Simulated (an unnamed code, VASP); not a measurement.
**B in VASP and in the unnamed code**

INCAR

```
PREC = Accurate
ENCUT = 500
EDIFF = 1E-7
ISMEAR = 0
SIGMA = 0.1
LREAL = F
LASPH = T
NELM = 120
ALGO = Normal
ISIF = 3
LWAVE = F
LCHARG = F
GGA = PE
IBRION = 2
NSW = 100
EDIFFG = -0.01
GGA_COMPAT = F
NELMIN = 4
```

Contents of KPOINTS:

```
Automatic mesh
0
Gamma
  26 26 26
```

POSCAR

```
B
1.0
    0.0000000000      1.6034938819      2.6697746115
    1.5801505302      0.0000000000      2.6697746115
    1.5801505302      1.6034938819      0.0000000000
B
2
Direct
    0.5000000000      0.5000000000      0.5000000000
    0.7500000000      0.7500000000      0.7500000000
```

Input for the unnamed code:

```yaml
crystal:
  lattice:
    - [0.0, 1.6034938819, 2.6697746115]
    - [1.5801505302, 0.0, 2.6697746115]
    - [1.5801505302, 1.6034938819, 0.0]
  atoms:
    - { symbol: B, position: [0.5, 0.5, 0.5] }
    - { symbol: B, position: [0.75, 0.75, 0.75] }
basis:
  ecutwfc: 420
kpoints:
  mp_grid: { grid: [26, 26, 26] }
hamiltonian:
  xc: pbe
scf:
  occupations: { method: gaussian, width: 0.1 }
  algorithm: density_mixing
output:
  forces: true
  eigenvalues: true
  stress: true
relax:
  adjacent_minimum: "off"
  f_tol: 0.01
  max_steps: 80
  cell: { stress_tol: 0.05 }
```

Alike in both runs: task relaxation of cell and atoms; functional PBE; k mesh 26 × 26 × 26; occupations gaussian, width 0.1 eV; no spin polarisation.

|  | VASP | unnamed code |
| --- | --- | --- |
| version | VASP 6.6.1 | unnamed code |
| potentials or method | VASP PAW PBE potentials, release 64 (B) | scalar-relativistic, plane waves, PAW |
| plane-wave cutoff (eV) | 500 | 420 |
| valence electrons in the cell | 6 | 6 |

|  | VASP | unnamed code | unnamed code less VASP |
| --- | --- | --- | --- |
| gap on the k mesh at the Fermi level, each at its own relaxed structure (eV) | none | none | - |
| relaxed volume (Å³/atom) | 6.75 | 6.75 | +0.001 |
| relaxed length of the cell vector where the two differ most in proportion (Å) | 2.248 | 2.248 | +0.0003 |

A gap of «none» marks a metal or a gap that the smearing closes.

Time and hardware:

- unnamed code: 121 s of wall time on 1 thread of an Arm Neoverse V1, started by `dft run input.yaml --threads 1 --pin off --max-ram 2560MiB --backend cpu --events-out ev --progress --plain --runs-dir out`.

Each time is that of a single run on a shared host, so it is rough. The unnamed code's time covers its whole relaxation, of 6 steps. The unnamed code was a development build. These times show the scale of the cost.
